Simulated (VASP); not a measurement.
# TePt (R-3m) in VASP: a series of runs, part 2 of 2

VASP 6.6.1. Earlier steps stand in the parts before.

### Step 3. Single point, PBEsol (21.75 Å³/atom)

This run uses another cell than the first one, of 21.75 Å³/atom.

Input file INCAR:

```
SYSTEM = TePt
PREC     = Accurate       ! precision mode
ENCUT    = 520            ! plane-wave cutoff, eV
EDIFF    = 1E-6           ! SCF threshold, eV
ISMEAR   = -1             ! smearing method
SIGMA    = 0.05           ! smearing width, eV
LREAL    = .FALSE.        ! projectors in reciprocal space
LASPH    = .TRUE.         ! aspherical terms in the spheres
NELM     = 100            ! most SCF steps
ALGO     = Normal         ! electronic algorithm
ISIF     = 2              ! what is computed and relaxed
LWAVE    = .FALSE.        ! write WAVECAR
LCHARG   = .TRUE.         ! write CHGCAR
GGA      = PS             ! functional
LELF     = .TRUE.         ! ELF
LVHAR    = .TRUE.       
NBANDS   = 24             ! bands
```

Input file KPOINTS:

```
Automatic mesh
0
G
  8 8 8
  0 0 0
```

Input file POSCAR:

```
TePt
1.0
    1.9547849226      1.1285956013      6.5710084772
   -1.9547849226      1.1285956013      6.5710084772
    0.0000000000     -2.2571912026      6.5710084772
Pt Te
2 2
Direct
    0.1296666667      0.1296666667      0.1296666667
    0.8703333333      0.8703333333      0.8703333333
    0.4020000000      0.4020000000      0.4020000000
    0.5980000000      0.5980000000      0.5980000000
```

Potentials or basis: VASP PAW PBE potentials, release 64 (Pt, Te).

Launch:

```sh
$ cat potpaw_PBE.64/Pt/POTCAR potpaw_PBE.64/Te/POTCAR > POTCAR
$ mpirun -np 1 vasp_std > vasp.out
```

OUTCAR:

```text
SYSTEM = TePt
   PREC = Accurate
   ENCUT = 520
   EDIFF = 1E-6
   ISMEAR = -1
   LREAL = .FALSE.
   LASPH = .TRUE.
   NELM = 100
   ISIF = 2
   GGA = PS

 ion  position               nearest neighbor table
   1  0.130  0.130  0.130-   3 2.56   3 2.56   3 2.56   2 2.69   2 2.69   2 2.69   4 3.49   4 3.49
                             4 3.49
   2  0.870  0.870  0.870-   4 2.56   4 2.56   4 2.56   1 2.69   1 2.69   1 2.69   3 3.49   3 3.49
                             3 3.49
   3  0.402  0.402  0.402-   1 2.56   1 2.56   1 2.56   2 3.49   2 3.49   2 3.49   4 3.52   4 3.52
                             4 3.52
   4  0.598  0.598  0.598-   2 2.56   2 2.56   2 2.56   1 3.49   1 3.49   1 3.49   3 3.52   3 3.52
                             3 3.52

  LATTYP: Found a trigonal (rhomboedric) cell.
 ALAT       =     6.9478820177
 COS(alpha) =     0.8416846276

  Lattice vectors:

 A1 = (   1.9547849226,   1.1285956013,   6.5710084772)
 A2 = (  -1.9547849226,   1.1285956013,   6.5710084772)
 A3 = (   0.0000000000,  -2.2571912026,   6.5710084772)

Analysis of symmetry for initial positions (statically):
[... 170 lines left out ...]
  ---------------------------------------------------
  ext. energy  EPLUGINS =         0.00000000
  ---------------------------------------------------
  free energy    TOTEN  =       -22.30655073 eV

  energy without entropy =      -22.29049125  energy(sigma->0) =      -22.29852099

 E-fermi :   8.9161     XC(G=0): -11.2434

 val. band max:        8.9103429532   @ k =   0.2500   0.1250   0.0000
 cond. band min:       8.9345811809   @ k =  -0.2500   0.1250  -0.0000
 fundamental gap:      0.0242382277
 Fermi energy:         8.9160664033

 k-point     1 :       0.0000    0.0000    0.0000
  band No.  band energies     occupation
      1      -4.7700      2.00000
      2      -3.0899      2.00000
      3       1.7693      2.00000
      4       3.0847      2.00000
      5       3.0847      2.00000
      6       3.7810      2.00000
[... 637 lines left out ...]
     23      16.2516      0.00000
     24      16.8448      0.00000

 [... further k-points ...]
[... 5 lines left out ...]
  --------------------------------------------------------------------------------------
  -------------------------------------------------------------------------------------
  Total        3.3080786      3.3080786      2.2042074      0.0000000      0.0000000      0.0000000
  in kB       60.9348563     60.9348563     40.6015322      0.0000000      0.0000000      0.0000000
  external PRESSURE =      54.1570816 kB  Pullay stress =       0.0000000 kB

 VOLUME and BASIS-vectors are now :
 -----------------------------------------------------------------------------
  energy-cutoff  :      520.00
  volume of cell :       86.98
      direct lattice vectors                 reciprocal lattice vectors
     1.954784923  1.128595601  6.571008477     0.255782615  0.147676162  0.050727881
    -1.954784923  1.128595601  6.571008477    -0.255782615  0.147676162  0.050727881
     0.000000000 -2.257191203  6.571008477     0.000000000 -0.295352324  0.050727881

 POSITION                                       TOTAL-FORCE (eV/Angst)
 -----------------------------------------------------------------------------------
      0.00000      0.00000      2.55612         0.000000      0.000000      0.213725
      0.00000      0.00000     17.15690         0.000000     -0.000000     -0.213725
      0.00000      0.00000      7.92464         0.000000     -0.000000     -0.620232
      0.00000      0.00000     11.78839         0.000000      0.000000      0.620232
 -----------------------------------------------------------------------------------
    total drift:                                0.000000     -0.000000      0.000000

  FREE ENERGIE OF THE ION-ELECTRON SYSTEM (eV)
  ---------------------------------------------------
  free  energy   TOTEN  =       -22.3065507333 eV

  energy  without entropy=      -22.2904912512  energy(sigma->0) =      -22.29852099
```

Wall time 5.1 min (1 thread of Intel Xeon Platinum 8488C (Sapphire Rapids), shared host); peak memory 0.45 GiB.

What came out:

```yaml
Free_energy: -22.3066 eV
Pressure: 5.4 GPa
Largest_force: 0.620 eV/Å
Band_gap_on_the_k_mesh: zero (bands 16 and 17 overlap by 2.76 eV)
```

Forces in eV/Å, atoms in the order of the input:
```
Pt   0.000  0.000  0.214
Pt   0.000  0.000 -0.214
Te   0.000  0.000 -0.620
Te   0.000  0.000  0.620
```

Stress tensor (GPa, compression positive):
```
6.09 0.00 0.00
0.00 6.09 0.00
0.00 0.00 4.06
```

Caveat: the cell stands under pressure; the PAW data sets were made with another functional, which shifts forces and pressure a little; spin-orbit coupling is left out, which moves the levels of the heavy elements.

The gap in the log of VASP goes by the Fermi energy; the results here count the filled bands.